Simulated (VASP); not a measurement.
Te2Mo: single point with PBEsol

Crystal: Te2Mo.

```xyz
6
Lattice="3.4494 0.0000 0.0000 -1.7247 2.9873 0.0000 0.0000 0.0000 13.4530" Properties=species:S:1:pos:R:3 pbc="T T T"
Te    0.0000    1.9915    8.2771
Te    1.7247    0.9958    1.5506
Te    0.0000    1.9915   11.9024
Te    1.7247    0.9958    5.1759
Mo    0.0000    1.9915    3.3633
Mo    1.7247    0.9958   10.0898
```

| Quantity | Value |
| --- | --- |
| Program | VASP 6.6.1 |
| Task | single point |
| Functional | PBEsol |
| Potentials or basis | VASP PAW PBE potentials, release 64 (Te, Mo_sv) |
| Cutoff | 500 eV |
| k mesh | 12 × 12 × 4 |
| Occupations | gaussian, width 0.1 eV |
| Spin | no spin polarisation |

```yaml
Pressure: 3.1 GPa
Largest_force: 0.030 eV/Å
Band_gap_on_the_k_mesh: 0.48 eV (least direct gap 0.88 eV)
```

Forces in eV/Å, atoms in the order of the input:
```
Te   0.000  0.000 -0.030
Te   0.000  0.000 -0.030
Te   0.000  0.000  0.030
Te   0.000  0.000  0.030
Mo   0.000  0.000  0.000
Mo   0.000  0.000  0.000
```

Stress tensor (GPa, compression positive):
```
3.11 0.00 0.00
0.00 3.11 0.00
0.00 0.00 3.22
```

Levels at points of the mesh, in eV from the valence-band top:
```
           k point  band 23  band 24  band 25  band 26  band 27  band 28  band 29  band 30
(0.00, 0.00, 0.00)    -1.11    -1.11    -0.14    -0.07     2.89     2.89     3.09     3.09
(0.50, 0.00, 0.00)    -1.30    -1.23    -0.76    -0.26     1.24     1.32     1.32     1.82
(0.00, 0.00, 0.50)    -1.14    -1.14    -0.09    -0.09     2.94     2.94     2.94     2.94
(0.50, 0.00, 0.50)    -1.23    -1.23    -0.52    -0.52     1.27     1.27     1.59     1.59
```

Run time: 10 min on 1 thread of Oxide Virtual Turin-like Processor, on a shared host, peak memory 0.36 GiB.

Caveat: the cell stands under pressure; the PAW data sets were made with another functional, which shifts forces and pressure a little; spin-orbit coupling is left out, which moves the levels of the heavy elements; this functional lacks dispersion, which binds layers or chains, so the pressure and a relaxed spacing across them are unreliable. A k mesh can miss the band edges.
